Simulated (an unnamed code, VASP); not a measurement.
# One calculation of NbAs, two programs

```xyz
4
Lattice="-1.7259 1.7259 5.8400 1.7259 -1.7259 5.8400 1.7259 1.7259 -5.8400" Properties=species:S:1:pos:R:3 pbc="T T T"
Nb    0.0000    0.0000    0.0000
Nb    0.0000    1.7258    2.9200
As    0.0000    0.0000    4.8589
As    1.7259    0.0000    1.9389
```

Alike in both runs: task single point; functional r2SCAN; k mesh 11 × 11 × 11; occupations methfessel-paxton of order 1, width 0.1 eV; no spin polarisation.

|  | VASP | unnamed code |
| --- | --- | --- |
| version | VASP 6.6.1 | unnamed code |
| potentials or method | VASP PAW PBE potentials, release 64 (Nb_sv, As), cutoff 520 eV | plane waves, PAW |
| valence electrons in the cell | 36 | 56 |

|  | VASP | unnamed code | unnamed code less VASP |
| --- | --- | --- | --- |
| pressure (GPa) | 1.8 | 1.9 | +0.09 |
| traceless stress, the component that is largest in VASP (GPa) | 1.04 | 1.06 | +0.019 |

VASP's potentials were made for PBE, not for r2SCAN. VASP's potentials hold 36 valence electrons a cell and the unnamed code's 56, so a difference there can come from the potentials and not from the codes.
